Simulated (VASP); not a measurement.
Crystal: MnF2.

```
CELL_PARAMETERS angstrom
4.87380 0.00000 0.00000
0.00000 4.87380 0.00000
0.00000 0.00000 3.31070
ATOMIC_POSITIONS crystal
Mn 0.00000 0.00000 0.00000
Mn 0.50000 0.50000 0.50000
F 0.30530 0.30530 0.00000
F 0.19470 0.80530 0.50000
F 0.69470 0.69470 0.00000
F 0.80530 0.19470 0.50000
```

| Property | Result |
| --- | --- |
| Program | VASP 6.6.1 |
| Task | relaxation of cell and atoms |
| Functional | PBE |
| Potentials or basis | VASP PAW PBE potentials, release 64 (Mn_pv, F) |
| Cutoff | 600 eV |
| k mesh | 4 × 4 × 6 |
| Occupations | gaussian, width 0.1 eV |
| Spin | no spin polarisation |

At the start: pressure -15.9 GPa; volume 13.11 Å³/atom.

Problem. Where does the relaxation end?

Solution. Over 5 steps the energy falls by 133.2 meV/atom and the volume is 10.88 Å³/atom (-17.0 %); space group P4_2/mnm (No. 136, to 0.1 Å) before and after.

The path:
| step | energy change (eV) | largest force (eV/Å) | pressure (GPa) | volume (Å³) |
| --- | --- | --- | --- | --- |
| 1 | 0.0000 | 0.0322 | -15.88 | 78.64 |
| 2 | -0.7784 | 0.3829 | 1.79 | 64.76 |
| 3 | -0.7839 | 0.3366 | -0.10 | 65.63 |
| 4 | -0.7988 | 0.0879 | 0.08 | 65.34 |
| 5 | -0.7994 | 0.0253 | 0.16 | 65.27 |

Final structure:
```
CELL_PARAMETERS angstrom
4.59637 0.00000 0.00000
0.00000 4.59637 0.00000
0.00000 0.00000 3.08929
ATOMIC_POSITIONS crystal
Mn 0.00000 0.00000 0.00000
Mn 0.50000 0.50000 0.50000
F 0.30247 0.30247 0.00000
F 0.19753 0.80247 0.50000
F 0.69753 0.69753 0.00000
F 0.80247 0.19753 0.50000
```

Caveat: the volume moved by over 15 % at a fixed basis, so the end points are rough; the run has no spin polarisation; the relaxation stopped at a loose force limit of 0.05 eV/Å, so its end isn't a converged minimum.

The PBE cell relaxation behind this (6 atoms in its input) took 2.4 min (wall time) on one MPI rank of Intel Xeon Platinum 8488C (Sapphire Rapids). Command: `mpirun -np 1 vasp_std > vasp.out`. The host was shared with other jobs, which can slow a run.
